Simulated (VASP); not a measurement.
# ZnC2 (I4/mmm) in VASP: further runs, part 2 of 3

VASP 6.6.1. Earlier steps stand in the parts before.

## 3. Vibrations by perturbation theory, LDA

This run uses another cell than the first one, of 8.68 Å³/atom.

INCAR reads:

```
SYSTEM = ZnC2
PREC = Accurate
ENCUT = 520
EDIFF = 1E-8
ISMEAR = 0
SIGMA = 0.01
LREAL = .False.
LASPH = .True.
NELM = 60
ALGO = Normal
ISIF = 2
LWAVE = .False.
LCHARG = .False.
IBRION = 8
NSW = 1
LEPSILON = .True.
```

KPOINTS reads:

```
regular mesh
0
Gamma
  8 8 8
  0 0 0
```

POSCAR reads:

```
ZnC2
1.0
   -1.6094862052      1.6094862052      2.5124258110
    1.6094862052     -1.6094862052      2.5124258110
    1.6094862052      1.6094862052     -2.5124258110
Zn C
1 2
Direct
    0.0000000000      0.0000000000      0.0000000000
    0.6228679826      0.6228679826      0.0000000000
    0.3771320174      0.3771320174      0.0000000000
```

Potentials or basis: VASP PAW LDA potentials, release 64 (Zn, C).

Started as:

```bash
$ cat potpaw_LDA.64/Zn/POTCAR potpaw_LDA.64/C/POTCAR > POTCAR
$ mpirun -np 1 vasp_std > vasp.out
```

OUTCAR:

```text
SYSTEM = ZnC2
   PREC = Accurate
   ENCUT = 520
   EDIFF = 1E-8
   ISMEAR = 0
   LREAL = .False.
   LASPH = .True.
   NELM = 60
   ISIF = 2
   IBRION = 8
   NSW = 1
   LEPSILON = .True.

 ion  position               nearest neighbor table
   1  0.000  0.000  0.000-   2 1.90   3 1.90   2 2.36   3 2.36   2 2.36   2 2.36   2 2.36   3 2.36
                             3 2.36   3 2.36
   2  0.623  0.623  0.000-   3 1.23   1 1.90   1 2.36   1 2.36   1 2.36   1 2.36
   3  0.377  0.377  0.000-   2 1.23   1 1.90   1 2.36   1 2.36   1 2.36   1 2.36

  LATTYP: Found a body centered tetragonal cell.
 ALAT       =     3.2189724104
 C/A-ratio  =     1.5610110872

  Lattice vectors:

 A1 = (  -1.6094862052,   1.6094862052,   2.5124258110)
 A2 = (   1.6094862052,  -1.6094862052,   2.5124258110)
 A3 = (   1.6094862052,   1.6094862052,  -2.5124258110)

Analysis of symmetry for initial positions (statically):
=====================================================================
 Subroutine PRICEL returns:
 Original cell was already a primitive cell.

 Routine SETGRP: Setting up the symmetry group for a
 body centered tetragonal supercell.

 Subroutine GETGRP returns: Found 16 space group operations
 (whereof 16 operations were pure point group operations)
 out of a pool of 16 trial point group operations.

The static configuration has the point symmetry D_4h.

Analysis of symmetry for dynamics (positions and initial velocities):
=====================================================================
 Subroutine PRICEL returns:
 Original cell was already a primitive cell.

[... 696 lines left out ...]
 ion    2
    1    -1.35452     0.00000     0.00000
    2     0.00000    -1.35452     0.00000
    3     0.00000     0.00000    -0.63985
 ion    3
    1    -1.35452     0.00000     0.00000
    2     0.00000    -1.35452     0.00000
    3     0.00000     0.00000    -0.63985

 INTERNAL STRAIN TENSOR FOR ION    3 for displacements in x,y,z  (eV/Angst):
          X           Y           Z          XY          YZ          ZX
  --------------------------------------------------------------------------------
  x     0.00000     0.00000     0.00000     0.00000     0.00000    -2.30592
  y     0.00000     0.00000     0.00000     0.00000    -3.19769     0.00000
  z    -2.10930    -2.10930    76.03089     0.00000     0.00000     0.00000

 SECOND DERIVATIVES (NOT SYMMETRIZED)
 ------------------------------------
               1X          1Y          1Z          2X          2Y          2Z          3X          3Y          3Z
  1X     2.169015    0.000000    0.000000   -1.084508    0.000000    0.000000   -1.084508    0.000000    0.000000
  1Y    -0.000000    2.169015   -0.000000    0.000000   -1.084508    0.000000    0.000000   -1.084508    0.000000
  1Z     0.000000    0.000000  -24.496852    0.000000    0.000000   12.248426    0.000000    0.000000   12.248426
  2X    -1.063727    0.000000    0.000000   -3.068699    0.000000    0.000000    4.132425   -0.000000    0.000000
  2Y     0.000000   -1.063727   -0.000000   -0.000000   -3.068699    0.000000    0.000000    4.132425    0.000000
  2Z     0.000000    0.000000   12.265644    0.000000    0.000000  -98.329599    0.000000    0.000000   86.063955
  3X    -1.063727    0.000000    0.000000    4.132425   -0.000000    0.000000   -3.068699    0.000000    0.000000
  3Y     0.000000   -1.063727   -0.000000    0.000000    4.132425    0.000000   -0.000000   -3.068699    0.000000
  3Z     0.000000    0.000000   12.265644    0.000000    0.000000   86.063955    0.000000    0.000000  -98.329599

 Eigenvectors and eigenvalues of the dynamical matrix
 ----------------------------------------------------

   1 f  =   61.253937 THz   384.869838 2PiTHz 2043.211415 cm-1   253.325815 meV
             X         Y         Z           dx          dy          dz
      0.000000  0.000000  0.000000     0.000000   -0.000000    0.000000
      0.000000  0.000000  3.129819    -0.000000    0.000000   -0.707107
      0.000000  0.000000  1.895032     0.000000   -0.000000    0.707107
[... 43 lines left out ...]
   9 f/i=    5.454553 THz    34.271968 2PiTHz  181.944306 cm-1    22.558209 meV
             X         Y         Z           dx          dy          dz
      0.000000  0.000000  0.000000     0.504653    0.133486    0.000000
      0.000000  0.000000  3.129819    -0.583067   -0.154227    0.000000
      0.000000  0.000000  1.895032    -0.583067   -0.154227    0.000000

--------------------------------------------------------------------------------------------------------

 MACROSCOPIC STATIC DIELECTRIC TENSOR IONIC CONTRIBUTION
 ------------------------------------------------------
          -0.000000    -0.000000     0.000000
          -0.000000    -0.000000    -0.000000
           0.000000    -0.000000     0.464459
 ------------------------------------------------------

 ELASTIC MODULI CONTR FROM IONIC RELAXATION (kBar)
 Direction    XX          YY          ZZ          XY          YZ          ZX
 --------------------------------------------------------------------------------
 XX          -2.9699     -2.9699    107.0520      0.0000     -0.0000     -0.0000
 YY          -2.9699     -2.9699    107.0520      0.0000     -0.0000     -0.0000
 ZZ         107.0520    107.0520  -3858.7549      0.0000      0.0000      0.0000
 XY           0.0000      0.0000      0.0000      0.0000      0.0000      0.0000
 YZ          -0.0000     -0.0000      0.0000      0.0000   -174.7776      0.0000
 ZX          -0.0000     -0.0000      0.0000      0.0000      0.0000    -90.8870
 --------------------------------------------------------------------------------

 PIEZOELECTRIC TENSOR IONIC CONTR  for field in x, y, z        (C/m^2)
          XX          YY          ZZ          XY          YZ          ZX
  --------------------------------------------------------------------------------
  x    -0.00000    -0.00000     0.00000     0.00000    -0.00000     0.00000
  y     0.00000     0.00000    -0.00000     0.00000    -0.00000    -0.00000
  z    -0.00000    -0.00000     0.00000     0.00000     0.00000    -0.00000
```

Wall time 14 min (1 thread of Intel Xeon 8259CL, shared host); peak memory 0.27 GiB.

Results:

```yaml
Electronic_dielectric_tensor_diagonal: 7.04, 7.04, 8.50
Born_charges_mean_of_the_diagonal: Zn +2.23; C -1.12 e
Highest_phonon_frequency_at_Γ: 2043 cm⁻¹
Most_unstable_mode: 182i cm⁻¹
```

Phonon frequencies in cm⁻¹ (negative: imaginary):
```tsv
q point	frequencies
(0.000, 0.000, 0.000)	-182 -182 0 1 1 404 404 616 2043
```

Electronic dielectric tensor:
```
7.04 0.00 0.00
0.00 7.04 0.00
0.00 0.00 8.50
```

Born effective charge tensors (e):
atom 1, Zn
```
2.71 0.00 0.00
0.00 2.71 0.00
0.00 0.00 1.28
```
atom 2, C
```
-1.35  0.00  0.00
 0.00 -1.35  0.00
 0.00  0.00 -0.64
```
atom 3, C
```
-1.35  0.00  0.00
 0.00 -1.35  0.00
 0.00  0.00 -0.64
```

Caveat: the cell stands under pressure or tension, which shifts response properties; some modes are imaginary.

## 4. Vibrations by perturbation theory, LDA

This run uses another cell than the first one, of 12.41 Å³/atom.

INCAR reads:

```
SYSTEM = ZnC2
PREC     = Accurate       ! precision mode
ENCUT    = 520            ! plane-wave cutoff, eV
EDIFF    = 1E-8           ! SCF threshold, eV
ISMEAR   = 0              ! smearing method
SIGMA    = 0.01           ! smearing width, eV
LREAL    = .False.        ! projectors in reciprocal space
LASPH    = .True.         ! aspherical terms in the spheres
NELM     = 100            ! most SCF steps
ALGO     = Normal         ! electronic algorithm
ISIF     = 2              ! what is computed and relaxed
LWAVE    = .False.        ! write WAVECAR
LCHARG   = .False.        ! write CHGCAR
IBRION   = 8              ! ionic algorithm
NSW      = 1              ! ionic steps
LEPSILON = .True.         ! dielectric tensor by DFPT
```

KPOINTS is that of step 3.

POSCAR reads:

```
ZnC2
1.0
   -1.9308129142      1.9308129142      2.4971596130
    1.9308129142     -1.9308129142      2.4971596130
    1.9308129142      1.9308129142     -2.4971596130
Zn C
1 2
Direct
    0.0000000000      0.0000000000      0.0000000000
    0.6238250677      0.6238250677      0.0000000000
    0.3761749323      0.3761749323      0.0000000000
```

Potentials or basis: VASP PAW LDA potentials, release 64 (Zn, C).

Started as:

```bash
$ cat potpaw_LDA.64/Zn/POTCAR potpaw_LDA.64/C/POTCAR > POTCAR
$ mpirun -np 1 vasp_std > vasp.out
```

OUTCAR:

```text
SYSTEM = ZnC2
   PREC = Accurate
   ENCUT = 520
   EDIFF = 1E-8
   ISMEAR = 0
   LREAL = .False.
   LASPH = .True.
   NELM = 100
   ISIF = 2
   IBRION = 8
   NSW = 1
   LEPSILON = .True.

 ion  position               nearest neighbor table
   1  0.000  0.000  0.000-   2 1.88   3 1.88
   2  0.624  0.624  0.000-   3 1.24   1 1.88
   3  0.376  0.376  0.000-   2 1.24   1 1.88

  LATTYP: Found a body centered tetragonal cell.
 ALAT       =     3.8616258284
 C/A-ratio  =     1.2933203391
[... 801 lines left out ...]
   9 f/i=    5.116022 THz    32.144912 2PiTHz  170.652110 cm-1    21.158156 meV
             X         Y         Z           dx          dy          dz
      0.000000  0.000000  0.000000    -0.512048   -0.095627    0.000000
      0.000000  0.000000  3.115582     0.593340    0.110808    0.000000
      0.000000  0.000000  1.878738     0.593340    0.110808    0.000000

--------------------------------------------------------------------------------------------------------

 MACROSCOPIC STATIC DIELECTRIC TENSOR IONIC CONTRIBUTION
 ------------------------------------------------------
           0.000000    -0.000000     0.000000
          -0.000000     0.000000     0.000000
           0.000000     0.000000     0.428260
 ------------------------------------------------------

 ELASTIC MODULI CONTR FROM IONIC RELAXATION (kBar)
 Direction    XX          YY          ZZ          XY          YZ          ZX
 --------------------------------------------------------------------------------
 XX          -0.0373     -0.0373      9.8539      0.0000      0.0000      0.0000
 YY          -0.0373     -0.0373      9.8539      0.0000      0.0000      0.0000
 ZZ           9.8539      9.8539  -2602.5373      0.0000     -0.0000     -0.0000
 XY           0.0000      0.0000      0.0000      0.0000      0.0000      0.0000
 YZ           0.0000      0.0000     -0.0000      0.0000    -56.4268     -0.0000
 ZX           0.0000      0.0000     -0.0000      0.0000     -0.0000    -32.1731
 --------------------------------------------------------------------------------

 PIEZOELECTRIC TENSOR IONIC CONTR  for field in x, y, z        (C/m^2)
          XX          YY          ZZ          XY          YZ          ZX
  --------------------------------------------------------------------------------
  x    -0.00000    -0.00000     0.00000     0.00000    -0.00000    -0.00000
  y    -0.00000    -0.00000     0.00000     0.00000     0.00000     0.00000
  z    -0.00000    -0.00000     0.00000     0.00000    -0.00000     0.00000
```

OSZICAR:

```text
N       E                     dE             d eps       ncg     rms          rms(c)
DAV:   1     0.100969995983E+03    0.10097E+03   -0.10489E+04  1652   0.176E+03
DAV:   2    -0.141131287887E+02   -0.11508E+03   -0.11152E+03  1922   0.312E+02
DAV:   3    -0.223037641770E+02   -0.81906E+01   -0.81466E+01  1940   0.872E+01
DAV:   4    -0.224333581318E+02   -0.12959E+00   -0.12948E+00  1958   0.119E+01
[... 215 lines left out ...]
RMM:   9    -0.136948577936E+00    0.12831E-05   -0.52892E-08  2854   0.142E-03    0.153E-04
RMM:  10    -0.136949004286E+00   -0.42635E-06   -0.78346E-09  2971   0.382E-04    0.400E-05
RMM:  11    -0.136949034999E+00   -0.30714E-07   -0.11982E-09  3024   0.111E-04    0.121E-05
RMM:  12    -0.136949058912E+00   -0.23913E-07   -0.67186E-10  2990   0.343E-05    0.348E-06
RMM:  13    -0.136949053483E+00    0.54294E-08   -0.23502E-09  2656   0.142E-05    0.543E-07
 Linear response finished
```

stdout:

```text
POSCAR found type information on POSCAR ZnC
 POSCAR found :  2 types and       3 ions
 scaLAPACK will be used
 LDA part: xc-table for (Slater(with rela. corr.)+CA(PZ))
 , standard interpolation
 POSCAR, INCAR and KPOINTS ok, starting setup
 FFT: planning ... GRIDC
 FFT: planning ... GRID_SOFT
 FFT: planning ... GRID
[... 33 lines left out ...]
 first order change of Fermi-energy   0.85652E-04
 force on displaced ion       1 direction 3 :   0.000   0.000 -29.189
 Born effective charge ion    1 direction 3 :   0.000   0.000   1.604
 Linear response progress:
 first order change of Fermi-energy   0.88798E-04
 force on displaced ion       2 direction 1 :  -2.598  -0.000  -0.002
 Born effective charge ion    2 direction 1 :  -1.244   0.000   0.000
 Linear response progress:
 first order change of Fermi-energy   0.10232E+01
 force on displaced ion       2 direction 3 :   0.000   0.000-100.150
 Born effective charge ion    2 direction 3 :   0.000   0.000  -0.800
 Born effective charges drift removed
 Linear response finished
```

Wall time 16 min (1 thread of Intel Xeon 8259CL, shared host); peak memory 0.32 GiB.

Results:

| Property | Result |
| --- | --- |
| Electronic dielectric tensor (diagonal) | 4.98, 4.98, 6.26 |
| Born charges (mean of the diagonal) | Zn +2.19; C -1.10 e |
| Highest phonon frequency at Γ | 2051 cm⁻¹ |
| Most unstable mode | 171i cm⁻¹ |

Phonon frequencies in cm⁻¹ (negative: imaginary):
| q point | frequencies |
| --- | --- |
| (0.000, 0.000, 0.000) | -171 -171 0 1 1 373 373 672 2051 |

Electronic dielectric tensor:
```
4.98 0.00 0.00
0.00 4.98 0.00
0.00 0.00 6.26
```

Born effective charge tensors (e):
atom 1, Zn
```
2.49 0.00 0.00
0.00 2.49 0.00
0.00 0.00 1.60
```
atom 2, C
```
-1.24  0.00  0.00
 0.00 -1.24  0.00
 0.00  0.00 -0.80
```
atom 3, C
```
-1.24  0.00  0.00
 0.00 -1.24  0.00
 0.00  0.00 -0.80
```

Caveat: the cell stands under pressure or tension, which shifts response properties; some modes are imaginary.

(Continued in part 3 of 3.)
